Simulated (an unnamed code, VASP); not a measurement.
## Rb2Te2N in VASP and in the unnamed code

```
Te Rb N
1.0
     0.00000    0.00000    6.97388
     7.58776    0.00000    0.00000
     3.79388    7.15602   -3.48694
Te Rb N
4 4 2
Direct
  0.89110 0.31000 0.78220
  0.10890 0.69000 0.21780
  0.60890 0.09220 0.21780
  0.39110 0.90780 0.78220
  0.14450 0.18350 0.28900
  0.85550 0.81650 0.71100
  0.35550 0.47250 0.71100
  0.64450 0.52750 0.28900
  0.25000 0.00000 0.00000
  0.75000 0.00000 0.00000
```

Alike in both runs: task single point; functional HSE06; k mesh 2 × 2 × 2; no spin polarisation.

```csv
,VASP,unnamed code
version,VASP 6.6.1,unnamed code
potentials or method,"VASP PAW PBE potentials, release 64 (Te, Rb_sv, N)",PAW plane waves
plane-wave cutoff (eV),520,420
occupations,"fermi-dirac, width 0.1 eV",fermi-dirac
valence electrons in the cell,70,110
```

```csv
,VASP,unnamed code,unnamed code less VASP
pressure (GPa),-3.5,-3.4,+0.04
"traceless stress, the component that is largest in VASP (GPa)",-0.58,-0.58,+0.001
rms of the force components (eV/Å),0.801,0.797,-0.0039
```

Atom by atom the forces differ by 0.004 eV/Å (rms over components). VASP's potentials hold 70 valence electrons a cell and the unnamed code's 110, so a difference there can come from the potentials and not from the codes. The unnamed code's warnings: filled band counts differ across k points, stress exchange threshold loose, stress scf threshold loose.

The k mesh is coarse, so the values compare programs but aren't converged. Neither program's run includes spin-orbit coupling.
